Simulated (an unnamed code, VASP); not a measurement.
## Two plane-wave programs on Mo2N

```xyz
6
Lattice="2.7717 0.0000 0.0000 -1.3858 2.4003 0.0000 0.0000 0.0000 23.1417" Properties=species:S:1:pos:R:3 pbc="T T T"
Mo    0.0000    1.6002    7.3209
Mo    1.3858    0.8001    4.5000
Mo    0.9239    2.4003   13.9417
Mo   -0.4619    3.2005   11.1209
N     0.0000    0.0000    5.9104
N     0.9239    4.0006   12.5313
```

Alike in both runs: task single point; functional PBE; dispersion D3(BJ); k mesh 12 × 12 × 1; occupations gaussian, width 0.1 eV; no spin polarisation.

|  | VASP | unnamed code |
| --- | --- | --- |
| version | VASP 6.6.1 | unnamed code |
| potentials or method | VASP PAW PBE potentials, release 64 (Mo_sv, N) | scalar-relativistic, plane waves, PAW |
| plane-wave cutoff (eV) | 520 | 420 |
| valence electrons in the cell | 66 | 66 |

|  | VASP | unnamed code | unnamed code less VASP |
| --- | --- | --- | --- |
| gap on the k mesh at the Fermi level (eV) | none | none | - |
| rms of the force components (eV/Å) | 0.375 | 0.361 | -0.0133 |

A gap of «none» marks a metal or a gap that the smearing closes. The unnamed code's warnings: xc potential rough in thin density.

How long it took:

- unnamed code: 83 s of wall time on 1 thread of an Arm Neoverse V1, started by `dft run input.yaml --threads 1 --pin off --max-ram 3072MiB --backend cpu --events-out ev --progress --plain --runs-dir out`.

Each run was timed once on a host shared with other jobs, which can slow it. A time includes anything else that the run computed. The unnamed code was a development build.
